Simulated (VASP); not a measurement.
# Cu (P6_3/mmc) in VASP: single point with LDA

Aim: the single point of Cu with LDA.

All numbers are computed with VASP 6.6.1; they aren't measurements. Logs are shortened: lines on timing, memory, paths and dates and some standing lists are left out, and cuts for length are marked.

**1. The cell of the first run**

The structure is hexagonal, space group P6_3/mmc (No. 194). Conventional cell: a = 2.534 Å, b = 2.534 Å, c = 4.113 Å, α = 90.00°, β = 90.00°, γ = 120.00°. Cu (site symmetry -6m2) has 12 Cu at 2.52 to 2.53 Å within 3.3 Å.

This isn't the form of Cu at room conditions, which is fcc.

**2. Single point, LDA**

The input, INCAR:

```
SYSTEM = Cu
ALGO     = Normal         ! electronic algorithm
EDIFF    = 1E-6           ! SCF threshold, eV
ENCUT    = 600            ! plane-wave cutoff, eV
GGA_COMPAT= .False.      
ISIF     = 2              ! what is computed and relaxed
ISMEAR   = 0              ! smearing method
LASPH    = .True.         ! aspherical terms in the spheres
LCHARG   = .False.        ! write CHGCAR
LREAL    = .False.        ! projectors in reciprocal space
LWAVE    = .False.        ! write WAVECAR
NBANDS   = 18             ! bands
NELM     = 120            ! most SCF steps
PREC     = Accurate       ! precision mode
SIGMA    = 0.1            ! smearing width, eV
```

The input, KPOINTS:

```
k-points
0
Gamma
  14 14 7
  0 0 0
```

The input, POSCAR:

```
Cu
1.0
    2.5341000000      0.0000000000      0.0000000000
   -1.2670500000      2.1945900000      0.0000000000
    0.0000000000      0.0000000000      4.1125700000
Cu
2
Direct
    0.3333333333      0.6666666667      0.2500000000
    0.6666666667      0.3333333333      0.7500000000
```

Potentials or basis: VASP PAW LDA potentials, release 64 (Cu).

The run is started by

```console
cat potpaw_LDA.64/Cu/POTCAR > POTCAR
mpirun -np 1 vasp_std > vasp.out
```

OUTCAR:

```text
SYSTEM = Cu
   EDIFF = 1E-6
   ENCUT = 600
   ISIF = 2
   ISMEAR = 0
   LASPH = .True.
   LREAL = .False.
   NELM = 120
   PREC = Accurate

 ion  position               nearest neighbor table
   1  0.333  0.667  0.250-   2 2.52   2 2.52   2 2.52   2 2.52   2 2.52   2 2.52
   2  0.667  0.333  0.750-   1 2.52   1 2.52   1 2.52   1 2.52   1 2.52   1 2.52

  LATTYP: Found a hexagonal cell.
 ALAT       =     2.5341000000
 C/A-ratio  =     1.6228917564

  Lattice vectors:

 A1 = (   2.5341000000,   0.0000000000,   0.0000000000)
 A2 = (  -1.2670500000,   2.1945900000,   0.0000000000)
 A3 = (   0.0000000000,   0.0000000000,   4.1125700000)

Analysis of symmetry for initial positions (statically):
=====================================================================
 Subroutine PRICEL returns:
 Original cell was already a primitive cell.

 Routine SETGRP: Setting up the symmetry group for a
 hexagonal supercell.

 Subroutine GETGRP returns: Found 24 space group operations
 (whereof 12 operations were pure point group operations)
 out of a pool of 24 trial point group operations.

The static configuration has the point symmetry D_3d.
 The point group associated with its full space group is D_6h.

Analysis of symmetry for dynamics (positions and initial velocities):
=====================================================================
 Subroutine PRICEL returns:
 Original cell was already a primitive cell.

 Routine SETGRP: Setting up the symmetry group for a
 hexagonal supercell.

 Subroutine GETGRP returns: Found 24 space group operations
 (whereof 12 operations were pure point group operations)
 out of a pool of 24 trial point group operations.

The dynamic configuration has the point symmetry D_3d.
 The point group associated with its full space group is D_6h.

 Subroutine INISYM returns: Found 24 space group operations
 (whereof 12 operations are pure point group operations),
 and found     1 'primitive' translations

----------------------------------------------------------------------------------------

                                     Primitive cell

  volume of cell :      22.8713

  direct lattice vectors                    reciprocal lattice vectors
     2.534100000  0.000000000  0.000000000     0.394617418  0.227832989  0.000000000
    -1.267050000  2.194590000  0.000000000     0.000000000  0.455665979  0.000000000
     0.000000000  0.000000000  4.112570000     0.000000000  0.000000000  0.243156955

  length of vectors
     2.534100000  2.534095691  4.112570000     0.455665204  0.455665979  0.243156955

  position of ions in fractional coordinates (direct lattice)
     0.333333333  0.666666667  0.250000000
     0.666666667  0.333333333  0.750000000

  ion indices of the primitive-cell ions
   primitive index   ion index
                 1           1
                 2           2

----------------------------------------------------------------------------------------

 KPOINTS: k-points

Automatic generation of k-mesh.
 Grid dimensions read from file:
 generate k-points for:   14   14    7

 Generating k-lattice:

  Cartesian coordinates                     Fractional coordinates (reciprocal lattice)
     0.028186958  0.016273785  0.000000000     0.071428571  0.000000000  0.000000000
     0.000000000  0.032547570  0.000000000     0.000000000  0.071428571  0.000000000
     0.000000000  0.000000000  0.034736708     0.000000000  0.000000000  0.142857143

  Length of vectors
     0.032547515  0.032547570  0.034736708

  Shift w.r.t. Gamma in fractional coordinates (k-lattice)
     0.000000000  0.000000000  0.000000000

 Subroutine IBZKPT returns following result:
 ===========================================

 Found     96 irreducible k-points:

 Following reciprocal coordinates:
            Coordinates               Weight
  0.000000  0.000000  0.000000      1.000000
  0.071429 -0.000000  0.000000      6.000000
  0.142857 -0.000000  0.000000      6.000000
  0.214286 -0.000000  0.000000      6.000000
  0.285714 -0.000000  0.000000      6.000000
  0.357143 -0.000000  0.000000      6.000000
[... 16 lines left out ...]
  0.285714  0.285714  0.000000      6.000000
  0.357143  0.285714  0.000000      6.000000
 [... further k-points ...]
   k-points           NKPTS =     96   k-points in BZ     NKDIM =     96   number of bands    NBANDS=     18
   number of dos      NEDOS =    301   number of ions     NIONS =      2
   total plane-waves  NPLWV =  14400
   dimension x,y,z NGX =    20 NGY =   20 NGZ =   36
   dimension x,y,z NGXF=    40 NGYF=   40 NGZF=   72
   ions per type =               2
   NGX,Y,Z   is equivalent  to a cutoff of  13.12, 13.12, 14.55 a.u.
   NGXF,Y,Z  is equivalent  to a cutoff of  26.24, 26.24, 29.11 a.u.
 SYSTEM =  Cu
   PREC   = accura    normal or accurate (medium, high low for compatibility)
   ISTART =      0    job   : 0-new  1-cont  2-samecut
   ICHARG =      2    charge: 1-file 2-atom 10-const
   ISPIN  =      1    spin polarized calculation?
   LNONCOLLINEAR =      F non collinear calculations
   LSORBIT =      F    spin-orbit coupling
   LASPH  =      T    aspherical Exc in radial PAW
   ENCUT  =  600.0 eV  44.10 Ry    6.64 a.u.   5.06  5.06  8.21*2*pi/ulx,y,z
   NELM   =    120;   NELMIN=  2; NELMDL= -5     # of ELM steps
   EDIFF  = 0.1E-05   stopping-criterion for ELM
   LREAL  =      F    real-space projection
   EDIFFG = 0.1E-04   stopping-criterion for IOM
   NSW    =      0    number of steps for IOM
   IBRION =     -1    ionic relax: 0-MD 1-quasi-New 2-CG
   NFREE  =      0    steps in history (QN), initial steepest desc. (CG)
   ISIF   =      2    stress and relaxation
   ISYM   =      2    0-nonsym 1-usesym 2-fastsym
   POTIM  = 0.5000    time-step for ionic-motion
   TEBEG  =    0.0;   TEEND  =   0.0 temperature during run
   PSTRESS=    0.0 pullay stress
   NELECT =      22.0000    total number of electrons
   NUPDOWN=      -1.0000    fix difference up-down
   EMIN   =  10.00;   EMAX   =-10.00  energy-range for DOS
   EFERMI =   0.00;   METHOD = LEGACY
   ISMEAR =     0;   SIGMA  =   0.10  broadening in eV -4-tet -1-fermi 0-gaus
   EFERMI_NEDOS =   21; number of points for ismear=-14 and -15
   IALGO  =     38    algorithm
   IMIX   =      4    mixing-type and parameters
     AMIX     =   0.40;   BMIX     =  1.00
     AMIX_MAG =   1.60;   BMIX_MAG =  1.00
  volume/ion in A,a.u.               =      11.44        77.17
  Fermi-wavevector in a.u.,A,eV,Ry     =   1.616041  3.053874 35.532797  2.611587
  Thomas-Fermi vector in A             =   2.710691
   LORBIT       =      0    0 simple, 1 ext, 2 COOP (PROOUT), +10 PAW based schemes
   GGA     = CA    functional components
   LHFCALC =     F    Hartree Fock is set to
   AEXX    =    0.0000 exact exchange contribution
   IVDW    =     0    specifies the selected vdW correction
   LEPSILON=     F    determine dielectric tensor
   LRPA    =     F    only Hartree local field effects (RPA)
 non-spin polarized calculation
 Gauss-broadening in eV      SIGMA  =   0.10
  energy-cutoff  :      600.00
  volume of cell :       22.87
 maximum number of plane-waves:       777
   NGX = 11   NGY = 11   NGZ = 17

 number of electron      21.9999995 magnetization

 Free energy of the ion-electron system (eV)
  ---------------------------------------------------
  ext. energy  EPLUGINS =         0.00000000
  ---------------------------------------------------
  free energy    TOTEN  =        -9.37119521 eV

  energy without entropy =       -9.36687809  energy(sigma->0) =       -9.36903665

 E-fermi :   7.6831     XC(G=0): -13.2913

 val. band max:        7.6695371819   @ k =   0.1429  -0.0000   0.1429
 cond. band min:       7.6969059001   @ k =   0.2143   0.0714   0.2857
 fundamental gap:      0.0273687183
 Fermi energy:         7.6831379300

 k-point     1 :       0.0000    0.0000    0.0000
  band No.  band energies     occupation
      1      -1.8474      2.00000
      2       2.4581      2.00000
      3       4.5970      2.00000
      4       4.6432      2.00000
      5       4.6432      2.00000
      6       4.8672      2.00000
[... 10 lines left out ...]
     17      31.4746      0.00000
     18      31.4746      0.00000

 k-point     2 :       0.0714   -0.0000    0.0000
  band No.  band energies     occupation
      1      -1.6793      2.00000
      2       2.5552      2.00000
      3       4.4846      2.00000
      4       4.7060      2.00000
      5       4.7387      2.00000
      6       4.8379      2.00000
[... 10 lines left out ...]
     17      32.4995      0.00000
     18      32.5270      0.00000

 k-point     3 :       0.1429   -0.0000    0.0000
  band No.  band energies     occupation
      1      -1.1833      2.00000
      2       2.8139      2.00000
      3       4.3183      2.00000
      4       4.6443      2.00000
      5       4.7298      2.00000
      6       4.8860      2.00000
[... 10 lines left out ...]
     17      30.8672      0.00000
     18      32.3636      0.00000

 k-point     4 :       0.2143   -0.0000    0.0000
  band No.  band energies     occupation
      1      -0.3900      2.00000
      2       3.1179      2.00000
      3       4.1278      2.00000
      4       4.1636      2.00000
      5       4.6352      2.00000
      6       4.8791      2.00000
[... 375 lines left out ...]
      4       3.9575      2.00000
      5       4.4085      2.00000
      6       4.5883      2.00000
[... 10 lines left out ...]
     17      20.2466      0.00000
     18      23.5742      0.00000

 k-point    23 :       0.2857    0.2857    0.0000
  band No.  band energies     occupation
      1       3.2904      2.00000
      2       3.3784      2.00000
      3       3.5955      2.00000
      4       3.7201      2.00000
      5       4.3758      2.00000
      6       4.5760      2.00000
[... 10 lines left out ...]
     17      21.5278      0.00000
     18      22.1933      0.00000

 k-point    24 :       0.3571    0.2857    0.0000
  band No.  band energies     occupation
      1       3.3757      2.00000
      2       3.4272      2.00000
      3       3.5406      2.00000
      4       3.8141      2.00000
      5       4.4080      2.00000
      6       4.4877      2.00000
[... 10 lines left out ...]
     17      20.4162      0.00000
     18      21.8086      0.00000

 [... further k-points ...]

------------------------ aborting loop because EDIFF is reached ----------------------------------------

  FORCE on cell =-STRESS in cart. coord.  units (eV):
  Direction    XX          YY          ZZ          XY          YZ          ZX
  --------------------------------------------------------------------------------------
  -------------------------------------------------------------------------------------
  Total       -1.0493174     -1.0493126     -0.9325500      0.0000000     -0.0000000      0.0000000
  in kB      -73.5067146    -73.5063813    -65.3269327      0.0000000     -0.0000000      0.0000000
  external PRESSURE =     -70.7800095 kB  Pullay stress =       0.0000000 kB

 VOLUME and BASIS-vectors are now :
 -----------------------------------------------------------------------------
  energy-cutoff  :      600.00
  volume of cell :       22.87
      direct lattice vectors                 reciprocal lattice vectors
     2.534100000  0.000000000  0.000000000     0.394617418  0.227832989  0.000000000
    -1.267050000  2.194590000  0.000000000     0.000000000  0.455665979  0.000000000
     0.000000000  0.000000000  4.112570000     0.000000000  0.000000000  0.243156955

 POSITION                                       TOTAL-FORCE (eV/Angst)
 -----------------------------------------------------------------------------------
     -0.00000      1.46306      1.02814        -0.000000      0.000000      0.000000
      1.26705      0.73153      3.08443         0.000000     -0.000000      0.000000
 -----------------------------------------------------------------------------------
    total drift:                               -0.000000      0.000000     -0.000000

  FREE ENERGIE OF THE ION-ELECTRON SYSTEM (eV)
  ---------------------------------------------------
  free  energy   TOTEN  =        -9.3711952054 eV

  energy  without entropy=       -9.3668780905  energy(sigma->0) =       -9.36903665
```

Run time: 33 s. Hardware: 1 thread of Intel Xeon 8481C, shared host; peak memory 0.15 GiB.

Results:

| Item | Value |
| --- | --- |
| Free energy | -9.3712 eV |
| Pressure | -7.1 GPa |
| Band gap on the k mesh | zero (bands 11 and 12 overlap by 5.53 eV) |

Caveat: the cell stands under tension.

The gap in the log of VASP goes by the Fermi energy; the results here count the filled bands.